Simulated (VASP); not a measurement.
# Fe (P6_3/mmc) in VASP: notebook, part 2 of 3

VASP 6.6.1.

## 4. Electric field gradients, PBE (zz strain of +2 %)

Contents of INCAR:

```
PREC = Accurate
ENCUT = 520
EDIFF = 1E-8
ISMEAR = -1
SIGMA = 0.08
LREAL = F
LASPH = T
NELM = 120
ALGO = Normal
ISIF = 2
LWAVE = F
LCHARG = F
GGA = PE
LEFG = T
NBANDS = 15
GGA_COMPAT = F
```

Contents of KPOINTS:

```
regular mesh
0
Gamma
  17 17 10
```

Contents of POSCAR:

```
Fe
1.0
    2.4341575853      0.0000000000      0.0000000000
   -1.2170787927      2.1080423057      0.0000000000
    0.0000000000      0.0000000000      3.9187731594
Fe
2
Direct
    0.3333333333      0.6666666667      0.2500000000
    0.6666666667      0.3333333333      0.7500000000
```

Potentials or basis: VASP PAW PBE potentials, release 64 (Fe).

Run with:

```
> cat potpaw_PBE.64/Fe/POTCAR > POTCAR
> mpirun -np 1 vasp_std > vasp.out
```

OUTCAR:

```text
PREC = Accurate
   ENCUT = 520
   EDIFF = 1E-8
   ISMEAR = -1
   LREAL = F
   LASPH = T
   NELM = 120
   ISIF = 2
   GGA = PE

 ion  position               nearest neighbor table
   1  0.333  0.667  0.250-   2 2.41   2 2.41   2 2.41   2 2.41   2 2.41   2 2.41
   2  0.667  0.333  0.750-   1 2.41   1 2.41   1 2.41   1 2.41   1 2.41   1 2.41

  LATTYP: Found a hexagonal cell.
 ALAT       =     2.4341575853
 C/A-ratio  =     1.6099093925

  Lattice vectors:

 A1 = (   2.4341575853,   0.0000000000,   0.0000000000)
 A2 = (  -1.2170787927,   2.1080423057,   0.0000000000)
 A3 = (   0.0000000000,   0.0000000000,   3.9187731594)

Analysis of symmetry for initial positions (statically):
=====================================================================
 Subroutine PRICEL returns:
 Original cell was already a primitive cell.

 Routine SETGRP: Setting up the symmetry group for a
 hexagonal supercell.

 Subroutine GETGRP returns: Found 24 space group operations
 (whereof 12 operations were pure point group operations)
 out of a pool of 24 trial point group operations.

The static configuration has the point symmetry D_3d.
 The point group associated with its full space group is D_6h.

Analysis of symmetry for dynamics (positions and initial velocities):
=====================================================================
 Subroutine PRICEL returns:
 Original cell was already a primitive cell.

 Routine SETGRP: Setting up the symmetry group for a
 hexagonal supercell.

 Subroutine GETGRP returns: Found 24 space group operations
 (whereof 12 operations were pure point group operations)
 out of a pool of 24 trial point group operations.

The dynamic configuration has the point symmetry D_3d.
 The point group associated with its full space group is D_6h.

 Subroutine INISYM returns: Found 24 space group operations
 (whereof 12 operations are pure point group operations),
 and found     1 'primitive' translations

----------------------------------------------------------------------------------------

                                     Primitive cell

  volume of cell :      20.1084

  direct lattice vectors                    reciprocal lattice vectors
     2.434157585  0.000000000  0.000000000     0.410819746  0.237186891  0.000000000
    -1.217078793  2.108042306  0.000000000     0.000000000  0.474373781  0.000000000
     0.000000000  0.000000000  3.918773159     0.000000000  0.000000000  0.255181905

  length of vectors
     2.434157585  2.434157585  3.918773159     0.474373781  0.474373781  0.255181905

  position of ions in fractional coordinates (direct lattice)
     0.333333333  0.666666667  0.250000000
     0.666666667  0.333333333  0.750000000

  ion indices of the primitive-cell ions
   primitive index   ion index
                 1           1
                 2           2

----------------------------------------------------------------------------------------

 KPOINTS: regular mesh

Automatic generation of k-mesh.
 Grid dimensions read from file:
 generate k-points for:   17   17   10
[... 84 lines left out ...]
     AMIX_MAG =   1.60;   BMIX_MAG =  1.00
  volume/ion in A,a.u.               =      10.05        67.85
  Fermi-wavevector in a.u.,A,eV,Ry     =   1.517011  2.866735 31.311399  2.301323
  Thomas-Fermi vector in A             =   2.626324
   LORBIT       =      0    0 simple, 1 ext, 2 COOP (PROOUT), +10 PAW based schemes
   GGA     = PE    functional components
   LHFCALC =     F    Hartree Fock is set to
   AEXX    =    0.0000 exact exchange contribution
   IVDW    =     0    specifies the selected vdW correction
   LEPSILON=     F    determine dielectric tensor
   LRPA    =     F    only Hartree local field effects (RPA)
 non-spin polarized calculation
  energy-cutoff  :      520.00
  volume of cell :       20.11
 maximum number of plane-waves:       563
 NGX is ok and might be reduce to    18
   NGX =  9   NGY =  9   NGZ = 15

 number of electron      16.0000019 magnetization

 Free energy of the ion-electron system (eV)
  ---------------------------------------------------
  ext. energy  EPLUGINS =         0.00000000
  ---------------------------------------------------
  free energy    TOTEN  =       -16.32503801 eV

  energy without entropy =      -16.26916754  energy(sigma->0) =      -16.29710278

 E-fermi :   7.0610     XC(G=0): -13.8712

 val. band max:        7.0590864425   @ k =   0.2941   0.0588   0.1000
 cond. band min:       7.0694144476   @ k =   0.2353   0.0588   0.2000
 fundamental gap:      0.0103280050
 Fermi energy:         7.0609614192

 k-point     1 :       0.0000    0.0000    0.0000
  band No.  band energies     occupation
      1      -1.9338      2.00000
      2       2.0460      2.00000
      3       5.3922      2.00000
      4       5.3922      2.00000
      5       5.3927      2.00000
      6       5.8376      2.00000
      7       5.8376      2.00000
      8       6.2902      1.99987
      9       6.2902      1.99987
     10       7.3735      0.03941
     11       7.7836      0.00024
     12       7.7836      0.00024
     13      15.7073      0.00000
     14      29.3118      0.00000
[... 401 lines left out ...]
      2       3.4053      2.00000
      3       3.6489      2.00000
      4       3.8822      2.00000
      5       5.1755      2.00000
      6       5.4699      2.00000
      7       5.9506      2.00000
      8       6.5009      1.99818
      9       7.2164      0.25068
     10       7.7433      0.00040
     11       7.9549      0.00003
     12      14.3329      0.00000
     13      16.1972      0.00000
     14      20.8126      0.00000
     15      21.5838      0.00000

 [... further k-points ...]

------------------------ aborting loop because EDIFF is reached ----------------------------------------

  FORCE on cell =-STRESS in cart. coord.  units (eV):
  Direction    XX          YY          ZZ          XY          YZ          ZX
  --------------------------------------------------------------------------------------
  -------------------------------------------------------------------------------------
  Total        0.8124371      0.8124371     -0.2111806     -0.0000000      0.0000000      0.0000000
  in kB       64.7324730     64.7324730    -16.8262166     -0.0000000      0.0000000      0.0000000
  external PRESSURE =      37.5462432 kB  Pullay stress =       0.0000000 kB

 VOLUME and BASIS-vectors are now :
 -----------------------------------------------------------------------------
  energy-cutoff  :      520.00
  volume of cell :       20.11
      direct lattice vectors                 reciprocal lattice vectors
     2.434157585  0.000000000  0.000000000     0.410819746  0.237186891  0.000000000
    -1.217078793  2.108042306  0.000000000     0.000000000  0.474373781  0.000000000
     0.000000000  0.000000000  3.918773159     0.000000000  0.000000000  0.255181905

 POSITION                                       TOTAL-FORCE (eV/Angst)
 -----------------------------------------------------------------------------------
     -0.00000      1.40536      0.97969        -0.000000      0.000000      0.000000
      1.21708      0.70268      2.93908         0.000000     -0.000000      0.000000
 -----------------------------------------------------------------------------------
    total drift:                                0.000000     -0.000000     -0.000000

  FREE ENERGIE OF THE ION-ELECTRON SYSTEM (eV)
  ---------------------------------------------------
  free  energy   TOTEN  =       -16.3250380119 eV

  energy  without entropy=      -16.2691675427  energy(sigma->0) =      -16.29710278

 Electric field gradients (V/A^2)
---------------------------------------------------------------------
 ion       V_xx      V_yy      V_zz      V_xy      V_xz      V_yz
---------------------------------------------------------------------
   1       1.318     1.318    -2.636     0.000     0.000    -0.000
   2       1.318     1.318    -2.636     0.000    -0.000     0.000
---------------------------------------------------------------------

 Electric field gradients after diagonalization (V/A^2)
 (convention: |V_zz| > |V_xx| > |V_yy|)
----------------------------------------------------------------------
 ion       V_xx      V_yy      V_zz     asymmetry (V_yy - V_xx)/ V_zz
----------------------------------------------------------------------
   1       1.318     1.318    -2.636       0.000
   2       1.318     1.318    -2.636       0.000
----------------------------------------------------------------------

           NMR quadrupolar parameters

 Cq : quadrupolar parameter    Cq=e*Q*V_zz/h
 eta: asymmetry parameters     (V_yy - V_xx)/ V_zz
 Q  : nuclear electric quadrupole moment in mb (millibarn)
----------------------------------------------------------------------
 ion       Cq(MHz)       eta       Q (mb)
----------------------------------------------------------------------
   1      -0.006       0.000       1.000
   2      -0.006       0.000       1.000
----------------------------------------------------------------------
```

OSZICAR:

```text
N       E                     dE             d eps       ncg     rms          rms(c)
DAV:   1     0.767717174696E+02    0.76772E+02   -0.72689E+03  6052   0.144E+03
DAV:   2    -0.174702620761E+02   -0.94242E+02   -0.84230E+02  5940   0.246E+02
DAV:   3    -0.194793421935E+02   -0.20091E+01   -0.19262E+01  7214   0.517E+01
DAV:   4    -0.194914717455E+02   -0.12130E-01   -0.12128E-01  7109   0.346E+00
DAV:   5    -0.194916248236E+02   -0.15308E-03   -0.15308E-03  7375   0.381E-01    0.175E+01
DAV:   6    -0.165453528829E+02    0.29463E+01   -0.12236E+01  6584   0.751E+01    0.249E+00
DAV:   7    -0.163637231528E+02    0.18163E+00   -0.84036E-01  7081   0.183E+01    0.104E+00
DAV:   8    -0.163366351557E+02    0.27088E-01   -0.54636E-03  9061   0.116E+00    0.499E-01
DAV:   9    -0.163250781528E+02    0.11557E-01   -0.19827E-03  9032   0.545E-01    0.782E-02
DAV:  10    -0.163250509568E+02    0.27196E-04   -0.19262E-04  7807   0.258E-01    0.366E-02
DAV:  11    -0.163250362805E+02    0.14676E-04   -0.14123E-05  7677   0.844E-02    0.407E-03
DAV:  12    -0.163250373632E+02   -0.10827E-05   -0.73112E-07  6759   0.102E-02    0.206E-03
DAV:  13    -0.163250378862E+02   -0.52302E-06   -0.70133E-09  5797   0.101E-03    0.244E-04
DAV:  14    -0.163250380176E+02   -0.13141E-06   -0.15063E-09  3705   0.395E-04    0.363E-05
DAV:  15    -0.163250380119E+02    0.57737E-08   -0.36724E-10  3516   0.261E-04
   1 F= -.16325038E+02 E0= -.16297103E+02  d E =-.558705E-01
```

Run time: 53 s. Hardware: 1 thread of Intel Xeon 6975P-C, shared host; peak memory 0.17 GiB.

Results:

```
Free energy            : -16.3250 eV
Pressure               : 3.8 GPa
Band gap on the k mesh : zero (band 8 reaches 7.96 eV, above the bottom of band 9 at 6.08 eV)
```

Stress tensor (GPa, compression positive):
```
 6.47  0.00  0.00
 0.00  6.47  0.00
 0.00  0.00 -1.68
```

Electric field gradients, principal values (V/Å²):
| atom | least | middle | greatest (by size) |
| --- | --- | --- | --- |
| 1 Fe | 1.318 | 1.318 | -2.636 |
| 2 Fe | 1.318 | 1.318 | -2.636 |

Caveat: the cell differs from its parent crystal (zz strain of +2 %); without QUAD_EFG the Cq values of the log hold for a quadrupole moment of 1 mb, not for the nuclei; the run has no spin polarisation. Spin polarisation is off, so any magnetic state and its effect on volume and gap are missing.

[end of part 2 of 3]
